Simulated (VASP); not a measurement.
The system is PtS2.

```
Pt S
1.0
     3.54320    0.00000    0.00000
    -1.77160    3.06850    0.00000
     0.00000    0.00000    5.03880
Pt S
1 2
Direct
  0.00000 0.00000 0.00000
  0.33333 0.66667 0.25000
  0.66667 0.33333 0.75000
```

- Program: VASP 6.6.1
- Task: relaxation of cell and atoms
- Functional: PBEsol
- Potentials or basis: VASP PAW PBE potentials, release 64 (Pt_sv_GW, S)
- Cutoff: 570 eV
- k mesh: 12 × 12 × 8
- Occupations: gaussian, width 0.02 eV
- Spin: no spin polarisation

At the start: pressure -3.4 GPa; volume 18.26 Å³/atom.

Problem. Where does the relaxation end?

Solution. Over 30 steps the energy falls by 12.5 meV/atom and the volume is 17.45 Å³/atom (-4.5 %); space group P-3m1 (No. 164, to 0.1 Å) before and after.

Step by step:
| step | energy change (eV) | largest force (eV/Å) | pressure (GPa) | volume (Å³) |
| --- | --- | --- | --- | --- |
| 1 | 0.0000 | 0.5842 | -3.44 | 54.78 |
| 2 | 0.0216 | 0.5758 | 7.43 | 51.73 |
| 3 | -0.0228 | 0.1291 | 0.75 | 53.48 |
| 4 | -0.0324 | 0.0351 | 0.16 | 53.70 |
| 5 | -0.0342 | 0.0301 | -0.25 | 53.85 |
| 6 | -0.0342 | 0.0267 | -0.23 | 53.84 |
| 7 | -0.0345 | 0.0660 | 0.12 | 53.65 |
| 8 | -0.0345 | 0.0840 | 0.30 | 53.57 |
| 9 | -0.0346 | 0.0854 | 0.32 | 53.54 |
| 10 | -0.0348 | 0.0893 | 0.33 | 53.45 |
| 11 | -0.0353 | 0.0973 | 0.36 | 53.27 |
| 12 | -0.0359 | 0.1134 | 0.45 | 52.92 |
| 13 | -0.0365 | 0.0436 | -0.20 | 53.01 |
| 14 | -0.0365 | 0.0361 | -0.28 | 53.02 |
| 15 | -0.0368 | 0.0233 | -0.24 | 52.95 |
| 16 | -0.0371 | 0.0135 | -0.17 | 52.74 |
| 17 | -0.0371 | 0.0158 | 0.14 | 52.62 |
| 18 | -0.0372 | 0.0073 | 0.07 | 52.66 |
| 19 | -0.0372 | 0.0115 | 0.04 | 52.64 |
| 20 | -0.0373 | 0.0191 | 0.02 | 52.60 |
| 21 | -0.0372 | 0.0344 | -0.02 | 52.53 |
| 22 | -0.0373 | 0.0237 | 0.00 | 52.58 |
| 23 | -0.0373 | 0.0118 | -0.08 | 52.56 |
| 24 | -0.0373 | 0.0021 | -0.19 | 52.54 |
| 25 | -0.0374 | 0.0021 | -0.18 | 52.52 |
| 26 | -0.0374 | 0.0020 | -0.09 | 52.45 |
| 27 | -0.0374 | 0.0019 | 0.05 | 52.32 |
| 28 | -0.0374 | 0.0019 | -0.02 | 52.37 |
| 29 | -0.0374 | 0.0019 | -0.01 | 52.35 |
| 30 | -0.0374 | 0.0020 | 0.01 | 52.34 |

Final structure:
```cif
data_structure
_symmetry_space_group_name_H-M 'P 1'
_symmetry_Int_Tables_number 1
_cell_length_a 3.5649
_cell_length_b 3.5649
_cell_length_c 4.7553
_cell_angle_alpha 90.000
_cell_angle_beta 90.000
_cell_angle_gamma 120.000
_cell_volume 52.34
loop_
_atom_site_label
_atom_site_type_symbol
_atom_site_fract_x
_atom_site_fract_y
_atom_site_fract_z
_atom_site_occupancy
Pt1 Pt 0.00000 0.00000 0.00000 1
S1 S 0.33333 0.66667 0.25206 1
S2 S 0.66667 0.33333 0.74794 1
```

Caveat: the PAW data sets were made with another functional, which shifts forces and pressure a little.

The PBEsol cell relaxation behind this (3 atoms in its input) needed 20 min on one MPI rank of Intel Xeon 6975P-C (Granite Rapids). Launch command: `mpirun -np 1 vasp_std > vasp.out`. The host was shared with other jobs.
